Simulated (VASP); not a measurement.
# GeW2 (I4/mmm) in VASP: relaxation of cell and atoms with PBE

Aim: the relaxation of cell and atoms of GeW2 with PBE.

Everything below comes from runs of VASP 6.6.1. Logs are shortened: lines on timing, memory, paths and dates and some standing lists are left out, and cuts for length are marked.

## 1. The cell of the first run

Symmetry: I4/mmm, No. 139, tetragonal system. Conventional cell: a = 3.998 Å, b = 3.998 Å, c = 6.558 Å, α = 90.00°, β = 90.00°, γ = 90.00°. Within 3.5 Å of Ge (site symmetry 4/mmm) lie 10 W at 2.67 to 2.89 Å. Within 1.6 Å of W (site symmetry 4mm) lie 1 W at 1.22 Å.

## 2. Relaxation of cell and atoms, PBE

INCAR

```
SYSTEM = GeW2
PREC     = Accurate       ! precision mode
ENCUT    = 620            ! plane-wave cutoff, eV
EDIFF    = 1E-7           ! SCF threshold, eV
ISMEAR   = 0              ! smearing method
SIGMA    = 0.1            ! smearing width, eV
LREAL    = .False.        ! projectors in reciprocal space
LASPH    = .True.         ! aspherical terms in the spheres
NELM     = 300            ! most SCF steps
ALGO     = All            ! electronic algorithm
ISIF     = 3              ! what is computed and relaxed
LWAVE    = .False.        ! write WAVECAR
LCHARG   = .False.        ! write CHGCAR
GGA      = PE             ! functional
IBRION   = 2              ! ionic algorithm
NSW      = 90             ! ionic steps
EDIFFG   = -0.04          ! ionic threshold
GGA_COMPAT= .False.      
NELMIN   = 4            
ISEARCH  = 1            
KPAR     = 4
```

KPOINTS

```
Automatic mesh
0
Gamma
  6 6 6
  0 0 0
```

POSCAR

```
GeW2
1.0
   -1.9991535999      1.9991535999      3.2788174723
    1.9991535999     -1.9991535999      3.2788174723
    1.9991535999      1.9991535999     -3.2788174723
Ge W
1 2
Direct
    0.0000000000      0.0000000000      0.0000000000
    0.5930000000      0.5930000000      0.0000000000
    0.4070000000      0.4070000000      0.0000000000
```

Potentials or basis: VASP PAW PBE potentials, release 64 (Ge_d, W_sv).

Command:

```console
> cat potpaw_PBE.64/Ge_d/POTCAR potpaw_PBE.64/W_sv/POTCAR > POTCAR
> mpirun -np 4 vasp_std > vasp.out
```

OUTCAR:

```text
SYSTEM = GeW2
   PREC = Accurate
   ENCUT = 620
   EDIFF = 1E-7
   ISMEAR = 0
   LREAL = .False.
   LASPH = .True.
   NELM = 300
   ISIF = 3
   GGA = PE
   IBRION = 2
   NSW = 90
   EDIFFG = -0.04
   NELMIN = 4

 ion  position               nearest neighbor table
   1  0.000  0.000  0.000-   2 2.67   3 2.67   2 2.89   3 2.89   2 2.89   2 2.89   2 2.89   3 2.89
                             3 2.89   3 2.89
   2  0.593  0.593  0.000-   3 1.22   1 2.67   1 2.89   1 2.89   1 2.89   1 2.89
   3  0.407  0.407  0.000-   2 1.22   1 2.67   1 2.89   1 2.89   1 2.89   1 2.89

 -----------------------------------------------------------------------------
|                                                                             |
|           W    W    AA    RRRRR   N    N  II  N    N   GGGG   !!!           |
|           W    W   A  A   R    R  NN   N  II  NN   N  G    G  !!!           |
|           W    W  A    A  R    R  N N  N  II  N N  N  G       !!!           |
|           W WW W  AAAAAA  RRRRR   N  N N  II  N  N N  G  GGG   !            |
|           WW  WW  A    A  R   R   N   NN  II  N   NN  G    G                |
|           W    W  A    A  R    R  N    N  II  N    N   GGGG   !!!           |
|                                                                             |
|     The distance between some ions is very small. Please check the          |
|     nearest-neighbor list in the OUTCAR file.                               |
|     I HOPE YOU KNOW WHAT YOU ARE DOING!                                     |
|                                                                             |
 -----------------------------------------------------------------------------

  LATTYP: Found a body centered tetragonal cell.
 ALAT       =     3.9983071998
 C/A-ratio  =     1.6401028277

  Lattice vectors:

 A1 = (  -1.9991535999,   1.9991535999,   3.2788174723)
 A2 = (   1.9991535999,  -1.9991535999,   3.2788174723)
 A3 = (   1.9991535999,   1.9991535999,  -3.2788174723)

Analysis of symmetry for initial positions (statically):
=====================================================================
 Subroutine PRICEL returns:
 Original cell was already a primitive cell.

 Routine SETGRP: Setting up the symmetry group for a
 body centered tetragonal supercell.

 Subroutine GETGRP returns: Found 16 space group operations
 (whereof 16 operations were pure point group operations)
 out of a pool of 16 trial point group operations.

The static configuration has the point symmetry D_4h.

Analysis of symmetry for dynamics (positions and initial velocities):
=====================================================================
 Subroutine PRICEL returns:
 Original cell was already a primitive cell.

 Routine SETGRP: Setting up the symmetry group for a
 body centered tetragonal supercell.

 Subroutine GETGRP returns: Found 16 space group operations
 (whereof 16 operations were pure point group operations)
 out of a pool of 16 trial point group operations.

The dynamic configuration has the point symmetry D_4h.

 Subroutine INISYM returns: Found 16 space group operations
 (whereof 16 operations are pure point group operations),
 and found     1 'primitive' translations

----------------------------------------------------------------------------------------

                                     Primitive cell

  volume of cell :      52.4167

  direct lattice vectors                    reciprocal lattice vectors
    -1.999153600  1.999153600  3.278817472     0.000000000  0.250105845  0.152494003
     1.999153600 -1.999153600  3.278817472     0.250105845  0.000000000  0.152494003
     1.999153600  1.999153600 -3.278817472     0.250105845  0.250105845  0.000000000

  length of vectors
     4.329419620  4.329419620  4.329419620     0.292928924  0.292928924  0.353703078

  position of ions in fractional coordinates (direct lattice)
     0.000000000  0.000000000  0.000000000
     0.593000000  0.593000000  0.000000000
     0.407000000  0.407000000  0.000000000

  ion indices of the primitive-cell ions
   primitive index   ion index
                 1           1
                 2           2
                 3           3

[... 65 lines left out ...]
   ISPIN  =      1    spin polarized calculation?
   LNONCOLLINEAR =      F non collinear calculations
   LSORBIT =      F    spin-orbit coupling
   LASPH  =      T    aspherical Exc in radial PAW
   ENCUT  =  620.0 eV  45.57 Ry    6.75 a.u.   8.79  8.79  8.79*2*pi/ulx,y,z
   NELM   =    300;   NELMIN=  4; NELMDL= -5     # of ELM steps
   EDIFF  = 0.1E-06   stopping-criterion for ELM
   LREAL  =      F    real-space projection
   EDIFFG = -.4E-01   stopping-criterion for IOM
   NSW    =     90    number of steps for IOM
   IBRION =      2    ionic relax: 0-MD 1-quasi-New 2-CG
   NFREE  =      1    steps in history (QN), initial steepest desc. (CG)
   ISIF   =      3    stress and relaxation
   ISYM   =      2    0-nonsym 1-usesym 2-fastsym
   POTIM  = 0.5000    time-step for ionic-motion
   TEBEG  =    0.0;   TEEND  =   0.0 temperature during run
   PSTRESS=    0.0 pullay stress
   NELECT =      42.0000    total number of electrons
   NUPDOWN=      -1.0000    fix difference up-down
   EMIN   =  10.00;   EMAX   =-10.00  energy-range for DOS
   EFERMI =   0.00;   METHOD = LEGACY
   ISMEAR =     0;   SIGMA  =   0.10  broadening in eV -4-tet -1-fermi 0-gaus
   EFERMI_NEDOS =   21; number of points for ismear=-14 and -15
   IALGO  =     58    algorithm
   IMIX   =      4    mixing-type and parameters
     AMIX     =   0.40;   BMIX     =  1.00
     AMIX_MAG =   1.60;   BMIX_MAG =  1.00
  volume/ion in A,a.u.               =      17.47       117.91
  Fermi-wavevector in a.u.,A,eV,Ry     =   1.520552  2.873428 31.457755  2.312080
  Thomas-Fermi vector in A             =   2.629388
   LORBIT       =      0    0 simple, 1 ext, 2 COOP (PROOUT), +10 PAW based schemes
   GGA     = PE    functional components
   LHFCALC =     F    Hartree Fock is set to
   AEXX    =    0.0000 exact exchange contribution
   IVDW    =     0    specifies the selected vdW correction
   LEPSILON=     F    determine dielectric tensor
   LRPA    =     F    only Hartree local field effects (RPA)
 conjugate gradient relaxation of ions
 non-spin polarized calculation
 Gauss-broadening in eV      SIGMA  =   0.10
  energy-cutoff  :      620.00
  volume of cell :       52.42
 maximum number of plane-waves:      1865
   NGX = 17   NGY = 17   NGZ = 17

--------------------------------------- Ionic step        1  -------------------------------------------

 number of electron      41.9999999 magnetization

 Free energy of the ion-electron system (eV)
  ---------------------------------------------------
  ext. energy  EPLUGINS =         0.00000000
  ---------------------------------------------------
  free energy    TOTEN  =        73.72263771 eV

  energy without entropy =       73.73258796  energy(sigma->0) =       73.72761283

------------------------ aborting loop because EDIFF is reached ----------------------------------------

  FORCE on cell =-STRESS in cart. coord.  units (eV):
  Direction    XX          YY          ZZ          XY          YZ          ZX
  --------------------------------------------------------------------------------------
  -------------------------------------------------------------------------------------
  Total        7.4101837      7.4101837    602.9189561      0.0000000      0.0000000      0.0000000
  in kB      226.5009355    226.5009355  18428.9232894      0.0000000      0.0000000      0.0000000
  external PRESSURE =    6293.9750535 kB  Pullay stress =       0.0000000 kB
[... 38 lines left out ...]
 VOLUME and BASIS-vectors are now :
 -----------------------------------------------------------------------------
  energy-cutoff  :      620.00
  volume of cell :      702.19
      direct lattice vectors                 reciprocal lattice vectors
    -2.237377361  2.237377361 35.068494627     0.000000000  0.223475936  0.014257812
     2.237377361 -2.237377361 35.068494627     0.223475936  0.000000000  0.014257812
     2.237377361  2.237377361-35.068494627     0.223475936  0.223475936  0.000000000

 POSITION                                       TOTAL-FORCE (eV/Angst)
 -----------------------------------------------------------------------------------
      2.23738      2.23738     35.06849         0.000000     -0.000000      0.000000
      0.00000      0.00000     14.71768         0.000000      0.000000    -12.004237
      2.23738      2.23738     20.35081        -0.000000     -0.000000     12.004237
 -----------------------------------------------------------------------------------
    total drift:                                0.000000      0.000000     -0.000000
[... 21 lines left out ...]
 VOLUME and BASIS-vectors are now :
 -----------------------------------------------------------------------------
  energy-cutoff  :      620.00
  volume of cell :      511.83
      direct lattice vectors                 reciprocal lattice vectors
    -2.176922150  2.176922150 27.001072519     0.000000000  0.229682077  0.018517783
     2.176922150 -2.176922150 27.001072519     0.229682077  0.000000000  0.018517783
     2.176922150  2.176922150-27.001072519     0.229682077  0.229682077  0.000000000

 POSITION                                       TOTAL-FORCE (eV/Angst)
 -----------------------------------------------------------------------------------
      0.00000      0.00000     54.00215        -0.000000      0.000000      0.000000
      0.00000      0.00000      6.69756         0.000000     -0.000000     -0.209146
      0.00000      0.00000     47.30459         0.000000      0.000000      0.209146
 -----------------------------------------------------------------------------------
    total drift:                               -0.000000      0.000000     -0.000000
[... 2726 lines left out ...]
     24      11.5712      0.00000
     25      12.2256      0.00000

 [... further k-points ...]

[... ionic steps 4 to 36 ...]

--------------------------------------- Ionic step       37  -------------------------------------------

 number of electron      42.0000008 magnetization

------------------------ aborting loop because EDIFF is reached ----------------------------------------
[... 69 lines left out ...]
--------------------------------------- Ionic step       39  -------------------------------------------

 number of electron      42.0000008 magnetization

 Free energy of the ion-electron system (eV)
  ---------------------------------------------------
  ext. energy  EPLUGINS =         0.00000000
  ---------------------------------------------------
  free energy    TOTEN  =       -29.57593766 eV

  energy without entropy =      -29.56403049  energy(sigma->0) =      -29.56998408

 E-fermi :  10.7747     XC(G=0): -13.2366

 val. band max:       10.7578330611   @ k =  -0.3333  -0.3333   0.1667
 cond. band min:      10.7977472452   @ k =   0.3333   0.3333   0.0000
 fundamental gap:      0.0399141841
 Fermi energy:        10.7746828810
[... 702 lines left out ...]
  FREE ENERGIE OF THE ION-ELECTRON SYSTEM (eV)
  ---------------------------------------------------
  free  energy   TOTEN  =       -29.5759376645 eV

  energy  without entropy=      -29.5640306534  energy(sigma->0) =      -29.56998416

 reached required accuracy - stopping structural energy minimisation
```

Wall time 55 min (4 MPI ranks of Intel Xeon Platinum 8259CL at 2.50GHz (Skylake/Cascade Lake), shared host); peak memory 0.33 GiB.

What came out:

| Quantity | Value |
| --- | --- |
| Free energy | -29.5759 eV |
| Relaxed volume | 15.66 Å³/atom |
| Relaxed cell | a = 4.960 Å, b = 4.960 Å, c = 4.960 Å, α = 141.49°, β = 141.49°, γ = 55.60° |
| Space group after relaxing (to 0.1 Å) | I4/mmm (No. 139) |
| Pressure after relaxing | 0.1 GPa |
| Largest force after relaxing | 0.023 eV/Å |
| Band gap on the k mesh | zero (bands 21 and 22 overlap by 0.80 eV) |

Forces in eV/Å, atoms in the order of the input:
```
Ge   0.000  0.000  0.000
W    0.000  0.000  0.023
W    0.000  0.000 -0.023
```

Final structure:
```cif
data_structure
_symmetry_space_group_name_H-M 'P 1'
_symmetry_Int_Tables_number 1
_cell_length_a 4.9604
_cell_length_b 4.9604
_cell_length_c 4.9604
_cell_angle_alpha 141.485
_cell_angle_beta 141.485
_cell_angle_gamma 55.605
_cell_volume 46.98
loop_
_atom_site_label
_atom_site_type_symbol
_atom_site_fract_x
_atom_site_fract_y
_atom_site_fract_z
_atom_site_occupancy
Ge1 Ge 0.00000 0.00000 0.00000 1
W1 W 0.66805 0.66805 0.00000 1
W2 W 0.33195 0.33195 0.00000 1
```

Levels at points of the mesh, in eV from the Fermi level:
| k point | band 18 | band 19 | band 20 | band 21 | band 22 | band 23 | band 24 | band 25 |
| --- | --- | --- | --- | --- | --- | --- | --- | --- |
| (0.00, 0.00, 0.00) | -1.65 | -1.65 | -1.02 | -0.83 | -0.19 | -0.19 | 1.39 | 3.26 |
| (0.50, 0.00, 0.00) | -2.82 | -2.38 | -1.91 | 0.26 | 0.66 | 1.99 | 2.50 | 2.54 |
| (0.50, 0.50, 0.00) | -2.28 | -2.10 | -1.85 | 0.35 | 0.98 | 2.52 | 2.63 | 2.78 |
| (0.50, 0.50, 0.50) | -1.87 | -1.87 | -0.68 | 0.13 | 1.95 | 2.42 | 2.90 | 2.96 |

Caveat: spin-orbit coupling is left out, which moves the levels of the heavy elements.

The gap in the log of VASP goes by the Fermi energy; the results here count the filled bands.